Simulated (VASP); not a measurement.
Li16H15 (a cell with a defect), 31 atoms in the cell. The cell holds a defect, 31 atoms: a = 7.960 Å, b = 7.960 Å, c = 3.980 Å, α = 90.00°, β = 90.00°, γ = 90.00°. 

* Program: VASP 6.6.1
* Task: single point
* Functional: PBEsol
* Potentials or basis: VASP PAW PBE potentials, release 64 (H, Li_sv)
* Cutoff: 520 eV
* k mesh: 2 × 2 × 2, shifted
* Occupations: methfessel-paxton, width 0.05 eV
* Spin: collinear spin
* Starting moments: [0.0, 0.0, 0.0, 0.0, 0.0, 0.0, 0.0, 0.0, 0.0, 0.0, 0.0, 0.0, 0.0, 0.0, 0.0, 0.0, 0.0, 0.0, 0.6, 0.0, 0.0, 0.0, 0.0, 0.0, 0.6, 0.0, 0.6, 0.0, 0.0, 0.6, 0.6] μB
* Dipole correction: no
* Further INCAR settings: LREAL = Auto; ALGO = Normal; EDIFF = 1e-06; NBANDS = 56

Potentials or basis: VASP PAW PBE potentials, release 64 (H, Li_sv).

Command:

```sh
$ cat potpaw_PBE.64/H/POTCAR potpaw_PBE.64/Li_sv/POTCAR > POTCAR
$ mpirun -np 1 vasp_std > vasp.out
```

Hardware: 1 thread of Intel(R) Xeon(R) Platinum 8488C (Sapphire Rapids) (shared host).

Question: How long does it take, and how much memory?

Answer: It took 3 min on 1 thread of Intel(R) Xeon(R) Platinum 8488C (Sapphire Rapids), on a shared host, peak memory 0.41 GiB. Counts: scf iterations 14, k points 4.
